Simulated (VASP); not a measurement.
# Mg3SeO (Pm-3m) in VASP: notebook, part 2 of 2

VASP 6.6.1.

## (4) Single point, PBE

INCAR reads:

```
SYSTEM = Mg3SeO
ALGO = Normal
EDIFF = 1E-6
ENCUT = 600
GGA = PE
GGA_COMPAT = .FALSE.
ISIF = 2
ISMEAR = 0
LASPH = .TRUE.
LCHARG = .FALSE.
LREAL = .FALSE.
LWAVE = .FALSE.
NBANDS = 17
NELM = 120
PREC = Accurate
SIGMA = 0.1
```

KPOINTS reads:

```
k-points
0
G
  4 4 4
  0 0 0
```

POSCAR reads:

```
Mg3SeO
1.0
    4.1862299800      0.0000000000      0.0000000000
    0.0000000000      4.1862299800      0.0000000000
    0.0000000000      0.0000000000      4.1862299800
Mg Se O
3 1 1
Direct
    0.5000000000      0.5000000000      0.0000000000
    0.0000000000      0.5000000000      0.5000000000
    0.5000000000      0.0000000000      0.5000000000
    0.5000000000      0.5000000000      0.5000000000
    0.0000000000      0.0000000000      0.0000000000
```

Potentials or basis: VASP PAW PBE potentials, release 64 (Mg, Se, O).

Launch:

```
$ cat potpaw_PBE.64/Mg/POTCAR potpaw_PBE.64/Se/POTCAR potpaw_PBE.64/O/POTCAR > POTCAR
$ mpirun -np 1 vasp_std > vasp.out
```

OUTCAR:

```text
SYSTEM = Mg3SeO
   EDIFF = 1E-6
   ENCUT = 600
   GGA = PE
   ISIF = 2
   ISMEAR = 0
   LASPH = .TRUE.
   LREAL = .FALSE.
   NELM = 120
   PREC = Accurate

 ion  position               nearest neighbor table
   1  0.500  0.500  0.000-   4 2.09   4 2.09   2 2.96   2 2.96   3 2.96   3 2.96   3 2.96   3 2.96
                             2 2.96   2 2.96
   2  0.000  0.500  0.500-   4 2.09   4 2.09   1 2.96   1 2.96   3 2.96   1 2.96   3 2.96   3 2.96
                             1 2.96   3 2.96
   3  0.500  0.000  0.500-   4 2.09   4 2.09   1 2.96   1 2.96   1 2.96   2 2.96   2 2.96   1 2.96
                             2 2.96   2 2.96
   4  0.500  0.500  0.500-   1 2.09   2 2.09   3 2.09   1 2.09   3 2.09   2 2.09
   5  0.000  0.000  0.000-

  LATTYP: Found a simple cubic cell.
 ALAT       =     4.1862299800

  Lattice vectors:

 A1 = (   4.1862299800,   0.0000000000,   0.0000000000)
 A2 = (   0.0000000000,   4.1862299800,   0.0000000000)
 A3 = (   0.0000000000,   0.0000000000,   4.1862299800)

Analysis of symmetry for initial positions (statically):
=====================================================================
 Subroutine PRICEL returns:
 Original cell was already a primitive cell.

 Routine SETGRP: Setting up the symmetry group for a
 simple cubic supercell.

 Subroutine GETGRP returns: Found 48 space group operations
 (whereof 48 operations were pure point group operations)
 out of a pool of 48 trial point group operations.

The static configuration has the point symmetry O_h .

Analysis of symmetry for dynamics (positions and initial velocities):
=====================================================================
 Subroutine PRICEL returns:
 Original cell was already a primitive cell.

 Routine SETGRP: Setting up the symmetry group for a
 simple cubic supercell.

 Subroutine GETGRP returns: Found 48 space group operations
 (whereof 48 operations were pure point group operations)
 out of a pool of 48 trial point group operations.

The dynamic configuration has the point symmetry O_h .
[... 113 lines left out ...]
  Thomas-Fermi vector in A             =   2.158698
   LORBIT       =      0    0 simple, 1 ext, 2 COOP (PROOUT), +10 PAW based schemes
   GGA     = PE    functional components
   LHFCALC =     F    Hartree Fock is set to
   AEXX    =    0.0000 exact exchange contribution
   IVDW    =     0    specifies the selected vdW correction
   LEPSILON=     F    determine dielectric tensor
   LRPA    =     F    only Hartree local field effects (RPA)
 non-spin polarized calculation
 Gauss-broadening in eV      SIGMA  =   0.10
  energy-cutoff  :      600.00
  volume of cell :       73.36
 maximum number of plane-waves:      2469
 NGX is ok and might be reduce to    36

 number of electron      18.0000002 magnetization

 Free energy of the ion-electron system (eV)
  ---------------------------------------------------
  ext. energy  EPLUGINS =         0.00000000
  ---------------------------------------------------
  free energy    TOTEN  =        -6.90968113 eV

  energy without entropy =       -6.90486042  energy(sigma->0) =       -6.90727078

 E-fermi :   6.7947     XC(G=0):  -9.9901

 val. band max:        6.2994178836   @ k =   0.0000   0.0000   0.0000
 cond. band min:       6.8251516975   @ k =   0.2500   0.0000   0.0000
 fundamental gap:      0.5257338139
 Fermi energy:         6.7946946222

 k-point     1 :       0.0000    0.0000    0.0000
  band No.  band energies     occupation
      1     -12.2978      2.00000
      2     -11.1094      2.00000
      3      -1.4181      2.00000
      4      -1.4181      2.00000
      5      -1.4181      2.00000
      6       3.2412      2.00000
[... 177 lines left out ...]
      4      -2.4298      2.00000
      5      -2.4298      2.00000
      6       1.6061      2.00000
[... 9 lines left out ...]
     16      13.7210      0.00000
     17      13.7210      0.00000

------------------------ aborting loop because EDIFF is reached ----------------------------------------

  FORCE on cell =-STRESS in cart. coord.  units (eV):
  Direction    XX          YY          ZZ          XY          YZ          ZX
  --------------------------------------------------------------------------------------
  -------------------------------------------------------------------------------------
  Total       23.8073619     23.8073619     23.8073619      0.0000000      0.0000000     -0.0000000
  in kB      519.9392520    519.9392520    519.9392520      0.0000000      0.0000000     -0.0000000
  external PRESSURE =     519.9392520 kB  Pullay stress =       0.0000000 kB

 VOLUME and BASIS-vectors are now :
 -----------------------------------------------------------------------------
  energy-cutoff  :      600.00
  volume of cell :       73.36
      direct lattice vectors                 reciprocal lattice vectors
     4.186229980  0.000000000  0.000000000     0.238878419  0.000000000  0.000000000
     0.000000000  4.186229980  0.000000000     0.000000000  0.238878419  0.000000000
     0.000000000  0.000000000  4.186229980     0.000000000  0.000000000  0.238878419

 POSITION                                       TOTAL-FORCE (eV/Angst)
 -----------------------------------------------------------------------------------
      2.09311      2.09311      0.00000         0.000000      0.000000      0.000000
      0.00000      2.09311      2.09311         0.000000      0.000000      0.000000
      2.09311      0.00000      2.09311         0.000000      0.000000      0.000000
      2.09311      2.09311      2.09311         0.000000      0.000000      0.000000
      0.00000      0.00000      0.00000         0.000000      0.000000      0.000000
 -----------------------------------------------------------------------------------
    total drift:                                0.000000      0.000000      0.000000

  FREE ENERGIE OF THE ION-ELECTRON SYSTEM (eV)
  ---------------------------------------------------
  free  energy   TOTEN  =        -6.9096811342 eV

  energy  without entropy=       -6.9048604181  energy(sigma->0) =       -6.90727078
```

OSZICAR:

```text
N       E                     dE             d eps       ncg     rms          rms(c)
DAV:   1     0.827400923178E+02    0.82740E+02   -0.74694E+03   340   0.981E+02
DAV:   2    -0.383801585139E+01   -0.86578E+02   -0.81130E+02   448   0.167E+02
DAV:   3    -0.944064424456E+01   -0.56026E+01   -0.55670E+01   428   0.438E+01
DAV:   4    -0.948018316987E+01   -0.39539E-01   -0.39518E-01   420   0.397E+00
DAV:   5    -0.948054116901E+01   -0.35800E-03   -0.35797E-03   434   0.373E-01    0.107E+01
DAV:   6    -0.801587396346E+01    0.14647E+01   -0.10404E+01   378   0.199E+01    0.928E+00
DAV:   7    -0.704766820559E+01    0.96821E+00   -0.26867E+00   437   0.990E+00    0.412E+00
DAV:   8    -0.691431019560E+01    0.13336E+00   -0.45885E-01   351   0.420E+00    0.105E+00
DAV:   9    -0.691035979078E+01    0.39504E-02   -0.96258E-03   418   0.674E-01    0.404E-01
DAV:  10    -0.690970428369E+01    0.65551E-03   -0.22734E-03   381   0.296E-01    0.117E-01
DAV:  11    -0.690969862394E+01    0.56598E-05   -0.27333E-04   401   0.105E-01    0.361E-02
DAV:  12    -0.690968274054E+01    0.15883E-04   -0.54178E-05   376   0.481E-02    0.111E-02
DAV:  13    -0.690968133004E+01    0.14105E-05   -0.54523E-06   443   0.164E-02    0.414E-03
DAV:  14    -0.690968113421E+01    0.19583E-06   -0.38166E-07   219   0.418E-03
   1 F= -.69096811E+01 E0= -.69072708E+01  d E =-.482072E-02
```

stdout:

```text
POSCAR found type information on POSCAR MgSeO
 POSCAR found :  3 types and       5 ions
 scaLAPACK will be used
 LDA part: xc-table for (Slater+PW92), standard interpolation
 POSCAR, INCAR and KPOINTS ok, starting setup
 FFT: planning ... GRIDC
 FFT: planning ... GRID_SOFT
 FFT: planning ... GRID
 WAVECAR not read
 entering main loop
```

Wall time 20 s (1 thread of Intel Xeon 8481C, shared host); peak memory 0.21 GiB.

What came out:

| Item | Value |
| --- | --- |
| Free energy | -6.9097 eV |
| Pressure | 52.0 GPa |
| Band gap on the k mesh | zero (bands 9 and 10 overlap by 1.08 eV) |

Caveat: the k points lie up to 0.38 Å⁻¹ apart, too coarse for converged energies and pressures of a metal.

## (5) The runs side by side

```tsv
spin	cell	gap on the mesh (eV)	pressure (GPa)	moment (μB)
collinear, ferromagnetic start	a = 4.186 Å, 5 atoms	none	52.0	0.00
collinear, ferromagnetic start	a = 5.022 Å, 5 atoms	none	-0.2	0.00
off	a = 4.186 Å, 5 atoms	none	52.0	-
```

Alike in all rows: task single point; level PBE; potentials or basis VASP PAW PBE potentials, release 64 (Mg, Se, O); k mesh 4 × 4 × 4; cutoff (eV) 600; smearing gaussian 0.1 eV.

Caveats: some runs use coarse meshes.

Absolute energies hang on the potentials; compare differences alone.

The gap in the log of VASP goes by the Fermi energy; the results here count the filled bands.